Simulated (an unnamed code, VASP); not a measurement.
# AlNi in VASP and in the unnamed code

```xyz
14
Lattice="4.0477 0.0000 0.0000 -2.0239 3.5054 0.0000 0.0000 0.0000 25.7411" Properties=species:S:1:pos:R:3 pbc="T T T"
Ni    0.0000    2.3369    7.7697
Ni    0.0000    0.0000    9.0894
Ni    2.0239    1.1685   10.7962
Ni    0.0000    2.3369   12.4539
Ni    0.0000    0.0000   14.1201
Ni    2.0239    1.1685   15.7324
Ni    0.0000    2.3369   17.3241
Al    2.0239    1.1685    8.2598
Al    0.0000    2.3369   10.0280
Al    0.0000    0.0000   11.6168
Al    2.0239    1.1685   13.2673
Al    0.0000    2.3369   14.9158
Al    0.0000    0.0000   16.6548
Al    2.0239    1.1685   18.1591
```

Alike in both runs: functional PBEsol; k mesh 9 × 9 × 1; occupations gaussian, width 0.1 eV; no spin polarisation.

The unnamed code relaxed the structure, and its values are those at the end. VASP's run is a single point on that final structure, the one shown.

|  | VASP | unnamed code |
| --- | --- | --- |
| version | VASP 6.6.1 | unnamed code |
| potentials or method | VASP PAW PBE potentials, release 64 (Ni, Al) | scalar-relativistic, plane waves, PAW |
| plane-wave cutoff (eV) | 520 | 420 |
| valence electrons in the cell | 91 | 147 |

VASP gave:

* gap on the k mesh at the Fermi level (eV): none
* rms of the force components (eV/Å): 0.008

Question: What did the unnamed code give for the same quantities?

Answer: gap on the k mesh at the Fermi level (eV): none; rms of the force components (eV/Å): 0.001.

VASP's potentials were made for PBE, not for PBEsol. A gap of «none» marks a metal or a gap that the smearing closes. VASP's potentials hold 91 valence electrons a cell and the unnamed code's 147, so a difference there can come from the potentials and not from the codes. The unnamed code's warnings: xc potential rough in thin density.

Run times:

|  | VASP | unnamed code |
| --- | --- | --- |
| wall time | not given | 200 s |
| run on | 1 core | 2 threads |
| processor | AMD EPYC 9R45 (Zen 5) | Arm Neoverse V1 |
| launch command | `mpirun -np 1 vasp_std > vasp.out` | `dft run input.yaml --threads 2 --pin off --max-ram 5120MiB --backend cpu --events-out ev --progress --plain --runs-dir out` |

Each run was timed once on a shared host, so it is rough. The unnamed code's time covers its whole relaxation, of 5 steps. The unnamed code was a development build.
